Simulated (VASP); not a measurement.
# CdTe (P1) in VASP: a series of runs

The runs below take CdTe through single point, with PBEsol.

Everything below comes from runs of VASP 6.6.1. Logs are shortened: lines on timing, memory, paths and dates and some standing lists are left out, and cuts for length are marked.

## 1. The cell of the first run

The typed cell holds 16 atoms: a = 9.277 Å, b = 9.277 Å, c = 9.277 Å, α = 60.00°, β = 60.00°, γ = 60.00°.

## 2. Single point, PBEsol

File INCAR:

```
PREC = Accurate
ENCUT = 520
EDIFF = 1E-7
ISMEAR = -1
SIGMA = 0.02
LREAL = Auto
LASPH = T
NELM = 80
ALGO = Normal
ISIF = 2
LWAVE = F
LCHARG = F
GGA = PS
NBANDS = 86
```

File KPOINTS:

```
regular mesh
0
Gamma
  2 2 2
```

File POSCAR:

```
CdTe
1.0
    0.0000000000      6.5598024895      6.5598024895
    6.5598024895      0.0000000000      6.5598024895
    6.5598024895      6.5598024895      0.0000000000
Cd Te
8 8
Direct
    0.0002431476      0.0043656802     -0.0049734729
   -0.0025123470      0.0010031552      0.4988567118
   -0.0005809626      0.4976018722      0.0012355555
    0.0006614528      0.4982358852      0.5012411586
    0.5033649268      0.0006676268     -0.0031777634
    0.4960809423      0.0014277869      0.5005165941
    0.4992015393      0.4992930054     -0.0001333119
    0.4976995886      0.4997691631      0.5008324573
    0.1253176451      0.1257958607      0.1257975376
    0.1209371016      0.1272932381      0.6236659574
    0.1215345281      0.6287889775      0.1261598198
    0.1290817828      0.6252337638      0.6235943851
    0.6288073470      0.1166381154      0.1221552023
    0.6305443657      0.1253369292      0.6246015039
    0.6255681488      0.6247580635      0.1281665875
    0.6233555060      0.6240722959      0.6307942970
```

Potentials or basis: VASP PAW PBE potentials, release 64 (Cd, Te).

Command:

```console
$ cat potpaw_PBE.64/Cd/POTCAR potpaw_PBE.64/Te/POTCAR > POTCAR
$ mpirun -np 1 vasp_std > vasp.out
```

OUTCAR:

```text
PREC = Accurate
   ENCUT = 520
   EDIFF = 1E-7
   ISMEAR = -1
   LREAL = Auto
   LASPH = T
   NELM = 80
   ISIF = 2
   GGA = PS

 ion  position               nearest neighbor table
   1  0.000  0.004  0.995-  10 2.81  13 2.82  11 2.85   9 2.86
   2  0.997  0.001  0.499-  14 2.78   9 2.83  10 2.84  12 2.85
   3  0.999  0.498  0.001-   9 2.82  15 2.83  12 2.86  11 2.87
   4  0.001  0.498  0.501-  10 2.81  11 2.84  16 2.86  12 2.86
   5  0.503  0.001  0.997-  13 2.78  14 2.82  15 2.85   9 2.86
   6  0.496  0.001  0.501-  10 2.84  16 2.86  13 2.87  14 2.90
[... 8 lines left out ...]
  15  0.626  0.625  0.128-   8 2.82   3 2.83   5 2.85   7 2.88
  16  0.623  0.624  0.631-   7 2.80   4 2.86   6 2.86   8 2.88

  LATTYP: Found a face centered cubic cell.
 ALAT       =    13.1196049790

  Lattice vectors:

 A1 = (   0.0000000000,   6.5598024895,   6.5598024895)
 A2 = (   6.5598024895,   0.0000000000,   6.5598024895)
 A3 = (   6.5598024895,   6.5598024895,   0.0000000000)

Analysis of symmetry for initial positions (statically):
=====================================================================
 Subroutine PRICEL returns:
 Original cell was already a primitive cell.

 Routine SETGRP: Setting up the symmetry group for a
 face centered cubic supercell.

 Subroutine GETGRP returns: Found  1 space group operations
 (whereof  1 operations were pure point group operations)
 out of a pool of 48 trial point group operations.

The static configuration has the point symmetry C_1 .

Analysis of symmetry for dynamics (positions and initial velocities):
=====================================================================
 Subroutine PRICEL returns:
 Original cell was already a primitive cell.

 Routine SETGRP: Setting up the symmetry group for a
 face centered cubic supercell.

 Subroutine GETGRP returns: Found  1 space group operations
 (whereof  1 operations were pure point group operations)
 out of a pool of 48 trial point group operations.

The dynamic configuration has the point symmetry C_1 .

 Subroutine INISYM returns: Found  1 space group operations
 (whereof  1 operations are pure point group operations),
 and found     1 'primitive' translations

----------------------------------------------------------------------------------------

                                     Primitive cell

  volume of cell :     564.5498

[... 103 lines left out ...]
   IBRION =     -1    ionic relax: 0-MD 1-quasi-New 2-CG
   NFREE  =      0    steps in history (QN), initial steepest desc. (CG)
   ISIF   =      2    stress and relaxation
   ISYM   =      2    0-nonsym 1-usesym 2-fastsym
   POTIM  = 0.5000    time-step for ionic-motion
   TEBEG  =    0.0;   TEEND  =   0.0 temperature during run
   PSTRESS=    0.0 pullay stress
   NELECT =     144.0000    total number of electrons
   NUPDOWN=      -1.0000    fix difference up-down
   EMIN   =  10.00;   EMAX   =-10.00  energy-range for DOS
   EFERMI =   0.00;   METHOD = LEGACY
   ISMEAR =    -1;   SIGMA  =   0.02  broadening in eV -4-tet -1-fermi 0-gaus
   EFERMI_NEDOS =   21; number of points for ismear=-14 and -15
   IALGO  =     38    algorithm
   IMIX   =      4    mixing-type and parameters
     AMIX     =   0.40;   BMIX     =  1.00
     AMIX_MAG =   1.60;   BMIX_MAG =  1.00
  volume/ion in A,a.u.               =      35.28       238.11
  Fermi-wavevector in a.u.,A,eV,Ry     =   1.038233  1.961976 14.666102  1.077928
  Thomas-Fermi vector in A             =   2.172708
   LORBIT       =      0    0 simple, 1 ext, 2 COOP (PROOUT), +10 PAW based schemes
   GGA     = PS    functional components
   LHFCALC =     F    Hartree Fock is set to
   AEXX    =    0.0000 exact exchange contribution
   IVDW    =     0    specifies the selected vdW correction
   LEPSILON=     F    determine dielectric tensor
   LRPA    =     F    only Hartree local field effects (RPA)
 non-spin polarized calculation
  energy-cutoff  :      520.00
  volume of cell :      564.55
 maximum number of plane-waves:     15284
 NGX is ok and might be reduce to    70
   NGX = 35   NGY = 35   NGZ = 35

 number of electron     143.9999989 magnetization

 Free energy of the ion-electron system (eV)
  ---------------------------------------------------
  ext. energy  EPLUGINS =         0.00000000
  ---------------------------------------------------
  free energy    TOTEN  =       -43.30354412 eV

  energy without entropy =      -43.30354374  energy(sigma->0) =      -43.30354393

 E-fermi :   2.2011     XC(G=0):  -8.6073

 val. band max:        1.9346947469   @ k =   0.0000   0.0000   0.0000
 cond. band min:       2.4577731733   @ k =   0.0000   0.0000   0.0000
 fundamental gap:      0.5230784265
 Fermi energy:         2.2011215090

 k-point     1 :       0.0000    0.0000    0.0000
  band No.  band energies     occupation
      1      -9.0991      2.00000
      2      -8.7629      2.00000
      3      -8.7268      2.00000
      4      -8.7238      2.00000
      5      -8.7044      2.00000
      6      -8.6072      2.00000
[... 685 lines left out ...]
     83       6.4875      0.00000
     84       6.5136      0.00000
 [bands above 84 left out]

------------------------ aborting loop because EDIFF is reached ----------------------------------------

  FORCE on cell =-STRESS in cart. coord.  units (eV):
  Direction    XX          YY          ZZ          XY          YZ          ZX
  --------------------------------------------------------------------------------------
  -------------------------------------------------------------------------------------
  Total       -2.9949399     -2.9943468     -2.9895183     -0.1628058     -0.1190916     -0.6447121
  in kB       -8.4995593     -8.4978761     -8.4841731     -0.4620386     -0.3379787     -1.8296758
  external PRESSURE =      -8.4938695 kB  Pullay stress =       0.0000000 kB

 VOLUME and BASIS-vectors are now :
 -----------------------------------------------------------------------------
  energy-cutoff  :      520.00
  volume of cell :      564.55
      direct lattice vectors                 reciprocal lattice vectors
     0.000000000  6.559802490  6.559802490    -0.076221807  0.076221807  0.076221807
     6.559802490  0.000000000  6.559802490     0.076221807 -0.076221807  0.076221807
     6.559802490  6.559802490  0.000000000     0.076221807  0.076221807 -0.076221807

 POSITION                                       TOTAL-FORCE (eV/Angst)
 -----------------------------------------------------------------------------------
      6.55582      6.52877      0.03023         0.027892      0.157277     -0.012368
      3.27898      9.81572      6.54990        -0.132480      0.130655      0.064527
      3.27228      6.56410      9.82016         0.063197     -0.005796      0.129204
      6.55637      3.29238      3.27267         0.123995     -0.083618      0.088592
      6.54334      9.84093      3.30635        -0.056788     -0.081752     -0.204260
      3.29266      6.53748      3.26356        -0.025926      0.094237      0.081970
[... 8 lines left out ...]
      4.93904      4.94435      8.20189        -0.128566     -0.139991     -0.074568
      8.23168      8.22697      8.18288        -0.135816     -0.151357      0.116490
 -----------------------------------------------------------------------------------
    total drift:                               -0.007625     -0.009548     -0.004590

  FREE ENERGIE OF THE ION-ELECTRON SYSTEM (eV)
  ---------------------------------------------------
  free  energy   TOTEN  =       -43.3035441197 eV

  energy  without entropy=      -43.3035437378  energy(sigma->0) =      -43.30354393
```

It took 9.8 min on 1 thread of Intel Xeon Platinum 8559C (Emerald Rapids), shared host; peak memory 0.79 GiB.

What came out:

- Free energy: -43.3035 eV
- Pressure: -0.8 GPa
- Largest force: 0.496 eV/Å
- Band gap on the k mesh: 0.52 eV

Forces in eV/Å, atoms in the order of the input:
```
Cd   0.028  0.157 -0.012
Cd  -0.132  0.131  0.065
Cd   0.063 -0.006  0.129
Cd   0.124 -0.084  0.089
Cd  -0.057 -0.082 -0.204
Cd  -0.026  0.094  0.082
Cd   0.099  0.166 -0.141
Cd   0.017  0.166  0.149
Te  -0.176 -0.021  0.002
Te  -0.104  0.100  0.092
Te  -0.121  0.058  0.007
Te   0.109 -0.107 -0.200
Te   0.469  0.033  0.160
Te  -0.028 -0.316 -0.258
Te  -0.129 -0.140 -0.075
Te  -0.136 -0.151  0.116
```

Stress tensor (GPa, compression positive):
```
-0.85 -0.05 -0.18
-0.05 -0.85 -0.03
-0.18 -0.03 -0.85
```

Caveat: the atoms stand as in a frame of molecular dynamics; semilocal functionals underestimate gaps, and a narrow one can read as zero; the PAW data sets were made with another functional, which shifts forces and pressure a little; spin-orbit coupling is left out, which moves the levels of the heavy elements.

## 3. Single point, PBEsol

File INCAR:

```
ALGO = Normal ; EDIFF = 1E-6
ENCUT = 520 ; GGA = PS
ISIF = 2 ; ISMEAR = -1
LASPH = True ; LCHARG = False
LREAL = Auto ; LWAVE = False
NBANDS = 86 ; NELM = 60
PREC = Accurate ; SIGMA = 0.02
```

File KPOINTS:

```
k-points
0
Gamma
  2 2 2
```

File POSCAR:

```
CdTe
1.0
    0.0000000000      6.5598024895      6.5598024895
    6.5598024895      0.0000000000      6.5598024895
    6.5598024895      6.5598024895      0.0000000000
Cd Te
8 8
Direct
    0.0008226620      0.0086902769     -0.0098061641
   -0.0043112579      0.0015341925      0.4974312878
   -0.0010471352      0.4955624815      0.0023746142
    0.0010459156      0.4971555173      0.5024340299
    0.5063727918      0.0008874505     -0.0064351785
    0.4924010296      0.0028516865      0.5010319297
    0.4981294795      0.4979755115      0.0008292933
    0.4960432887      0.4995162591      0.5018160235
    0.1260502128      0.1262942751      0.1261767410
    0.1172606189      0.1294861395      0.6220172797
    0.1182406027      0.6324461760      0.1272523070
    0.1324726623      0.6255234828      0.6225677536
    0.6322653017      0.1090356762      0.1199367666
    0.6351869598      0.1257859518      0.6239771710
    0.6259866828      0.6243588899      0.1310952580
    0.6218253532      0.6233927784      0.6360721236
```

Potentials or basis: VASP PAW PBE potentials, release 64 (Cd, Te).

Command:

```console
$ cat potpaw_PBE.64/Cd/POTCAR potpaw_PBE.64/Te/POTCAR > POTCAR
$ mpirun -np 1 vasp_std > vasp.out
```

OUTCAR:

```text
EDIFF = 1E-6
   ENCUT = 520
   GGA = PS
   ISIF = 2
   ISMEAR = -1
   LASPH = True
   LREAL = Auto
   NELM = 60
   PREC = Accurate

 ion  position               nearest neighbor table
   1  0.001  0.009  0.990-  10 2.79  13 2.80  11 2.85   9 2.87
   2  0.996  0.002  0.497-  14 2.73   9 2.81  10 2.83  12 2.85
   3  0.999  0.496  0.002-   9 2.80  15 2.83  12 2.88  11 2.89
   4  0.001  0.497  0.502-  10 2.79  11 2.84  16 2.87  12 2.88
   5  0.506  0.001  0.994-  13 2.73  14 2.80  15 2.85   9 2.88
   6  0.492  0.003  0.501-  10 2.84  16 2.88  13 2.89  14 2.95
[... 8 lines left out ...]
  15  0.626  0.624  0.131-   8 2.81   3 2.83   5 2.85   7 2.91
  16  0.622  0.623  0.636-   7 2.76   4 2.87   6 2.88   8 2.91

  LATTYP: Found a face centered cubic cell.
 ALAT       =    13.1196049790

  Lattice vectors:

 A1 = (   0.0000000000,   6.5598024895,   6.5598024895)
 A2 = (   6.5598024895,   0.0000000000,   6.5598024895)
 A3 = (   6.5598024895,   6.5598024895,   0.0000000000)

Analysis of symmetry for initial positions (statically):
=====================================================================
 Subroutine PRICEL returns:
 Original cell was already a primitive cell.

 Routine SETGRP: Setting up the symmetry group for a
 face centered cubic supercell.

 Subroutine GETGRP returns: Found  1 space group operations
 (whereof  1 operations were pure point group operations)
 out of a pool of 48 trial point group operations.

The static configuration has the point symmetry C_1 .

Analysis of symmetry for dynamics (positions and initial velocities):
=====================================================================
 Subroutine PRICEL returns:
 Original cell was already a primitive cell.

 Routine SETGRP: Setting up the symmetry group for a
 face centered cubic supercell.

 Subroutine GETGRP returns: Found  1 space group operations
 (whereof  1 operations were pure point group operations)
 out of a pool of 48 trial point group operations.

The dynamic configuration has the point symmetry C_1 .
[... 134 lines left out ...]
   LORBIT       =      0    0 simple, 1 ext, 2 COOP (PROOUT), +10 PAW based schemes
   GGA     = PS    functional components
   LHFCALC =     F    Hartree Fock is set to
   AEXX    =    0.0000 exact exchange contribution
   IVDW    =     0    specifies the selected vdW correction
   LEPSILON=     F    determine dielectric tensor
   LRPA    =     F    only Hartree local field effects (RPA)
 non-spin polarized calculation
  energy-cutoff  :      520.00
  volume of cell :      564.55
 maximum number of plane-waves:     15284
 NGX is ok and might be reduce to    70
   NGX = 35   NGY = 35   NGZ = 35

 number of electron     143.9999999 magnetization

 Free energy of the ion-electron system (eV)
  ---------------------------------------------------
  ext. energy  EPLUGINS =         0.00000000
  ---------------------------------------------------
  free energy    TOTEN  =       -43.15858815 eV

  energy without entropy =      -43.15858762  energy(sigma->0) =      -43.15858789

 E-fermi :   2.2051     XC(G=0):  -8.6075

 val. band max:        1.9504990307   @ k =   0.0000   0.0000   0.0000
 cond. band min:       2.4545595988   @ k =   0.0000   0.0000   0.0000
 fundamental gap:      0.5040605682
 Fermi energy:         2.2051074635

 k-point     1 :       0.0000    0.0000    0.0000
  band No.  band energies     occupation
      1      -9.1243      2.00000
      2      -8.8219      2.00000
      3      -8.7529      2.00000
      4      -8.7366      2.00000
      5      -8.7033      2.00000
      6      -8.6033      2.00000
[... 685 lines left out ...]
     83       6.4681      0.00000
     84       6.5187      0.00000
 [bands above 84 left out]

------------------------ aborting loop because EDIFF is reached ----------------------------------------

  FORCE on cell =-STRESS in cart. coord.  units (eV):
  Direction    XX          YY          ZZ          XY          YZ          ZX
  --------------------------------------------------------------------------------------
  -------------------------------------------------------------------------------------
  Total       -2.6673816     -2.6609375     -2.6295682     -0.2670921     -0.1711529     -1.1773877
  in kB       -7.5699577     -7.5516694     -7.4626443     -0.7580002     -0.4857274     -3.3413948
  external PRESSURE =      -7.5280905 kB  Pullay stress =       0.0000000 kB

 VOLUME and BASIS-vectors are now :
 -----------------------------------------------------------------------------
  energy-cutoff  :      520.00
  volume of cell :      564.55
      direct lattice vectors                 reciprocal lattice vectors
     0.000000000  6.559802490  6.559802490    -0.076221807  0.076221807  0.076221807
     6.559802490  0.000000000  6.559802490     0.076221807 -0.076221807  0.076221807
     6.559802490  6.559802490  0.000000000     0.076221807  0.076221807 -0.076221807

 POSITION                                       TOTAL-FORCE (eV/Angst)
 -----------------------------------------------------------------------------------
      6.55248      6.50087      0.06240         0.054202      0.284708     -0.034192
      3.27311      9.79457      6.54159        -0.265264      0.257099      0.133649
      3.26637      6.56851      9.80373         0.126713     -0.017621      0.237168
      6.55711      3.30273      3.26810         0.225422     -0.165765      0.166617
      6.52341      9.83929      3.32753        -0.116569     -0.160048     -0.388226
      3.30538      6.51672      3.24876        -0.071781      0.162632      0.132389
[... 8 lines left out ...]
      4.95563      4.96631      8.20202        -0.236575     -0.252626     -0.115225
      8.26184      8.25156      8.16838        -0.243220     -0.277044      0.227032
 -----------------------------------------------------------------------------------
    total drift:                               -0.000474      0.010631      0.012379

  FREE ENERGIE OF THE ION-ELECTRON SYSTEM (eV)
  ---------------------------------------------------
  free  energy   TOTEN  =       -43.1585881527 eV

  energy  without entropy=      -43.1585876242  energy(sigma->0) =      -43.15858789
```

OSZICAR:

```text
N       E                     dE             d eps       ncg     rms          rms(c)
DAV:   1     0.949222726317E+03    0.94922E+03   -0.63745E+04  1376   0.146E+03
DAV:   2     0.185489727768E+02   -0.93067E+03   -0.89712E+03  1502   0.342E+02
DAV:   3    -0.441399960072E+02   -0.62689E+02   -0.62072E+02  1610   0.859E+01
DAV:   4    -0.453453621924E+02   -0.12054E+01   -0.12031E+01  1584   0.102E+01
DAV:   5    -0.453635352931E+02   -0.18173E-01   -0.18159E-01  1546   0.137E+00    0.142E+01
DAV:   6    -0.433004075985E+02    0.20631E+01   -0.51026E+00  1518   0.122E+01    0.118E+01
DAV:   7    -0.431669361880E+02    0.13347E+00   -0.16184E+00  1516   0.352E+00    0.515E+00
DAV:   8    -0.431581338001E+02    0.88024E-02   -0.11939E-01  1460   0.200E+00    0.158E+00
DAV:   9    -0.431587359294E+02   -0.60213E-03   -0.14110E-02  1466   0.684E-01    0.481E-01
DAV:  10    -0.431583675947E+02    0.36833E-03   -0.24098E-03  1492   0.265E-01    0.224E-01
DAV:  11    -0.431586377986E+02   -0.27020E-03   -0.20749E-03  1458   0.170E-01    0.974E-02
DAV:  12    -0.431585875204E+02    0.50278E-04   -0.29982E-04  1472   0.786E-02    0.858E-02
DAV:  13    -0.431585866611E+02    0.85936E-06   -0.20570E-05  1284   0.129E-02    0.518E-02
DAV:  14    -0.431585903616E+02   -0.37006E-05   -0.11853E-05  1280   0.129E-02    0.319E-02
DAV:  15    -0.431585883839E+02    0.19777E-05   -0.42696E-06  1138   0.656E-03    0.568E-03
DAV:  16    -0.431585881527E+02    0.23129E-06   -0.11475E-06   814   0.282E-03
   1 F= -.43158588E+02 E0= -.43158588E+02  d E =-.528496E-06
```

stdout:

```text
POSCAR found type information on POSCAR CdTe
 POSCAR found :  2 types and      16 ions
 scaLAPACK will be used
 -----------------------------------------------------------------------------
|                                                                             |
|                                                                             |
|     You enforced a specific xc type in the INCAR file but a different       |
|     I HOPE YOU KNOW WHAT YOU ARE DOING!                                     |
|                                                                             |
 -----------------------------------------------------------------------------

 LDA part: xc-table for (Slater+PW92), standard interpolation
 POSCAR, INCAR and KPOINTS ok, starting setup
 FFT: planning ... GRIDC
 FFT: planning ... GRID_SOFT
 FFT: planning ... GRID
 WAVECAR not read
 entering main loop
```

Wall time 8.2 min (1 thread of Intel Xeon Platinum 8559C (Emerald Rapids), shared host); peak memory 0.79 GiB.

Results:

- Free energy: -43.1586 eV
- Pressure: -0.8 GPa
- Largest force: 0.908 eV/Å
- Band gap on the k mesh: 0.50 eV

Forces in eV/Å, atoms in the order of the input:
```
Cd   0.054  0.285 -0.034
Cd  -0.265  0.257  0.134
Cd   0.127 -0.018  0.237
Cd   0.225 -0.166  0.167
Cd  -0.117 -0.160 -0.388
Cd  -0.072  0.163  0.132
Cd   0.192  0.283 -0.251
Cd   0.010  0.308  0.277
Te  -0.313 -0.036  0.014
Te  -0.190  0.187  0.160
Te  -0.222  0.112  0.004
Te   0.208 -0.206 -0.379
Te   0.854  0.108  0.289
Te  -0.012 -0.588 -0.473
Te  -0.237 -0.253 -0.115
Te  -0.243 -0.277  0.227
```

Caveat: the atoms stand as in a frame of molecular dynamics; semilocal functionals underestimate gaps, and a narrow one can read as zero; the PAW data sets were made with another functional, which shifts forces and pressure a little; spin-orbit coupling is left out, which moves the levels of the heavy elements.
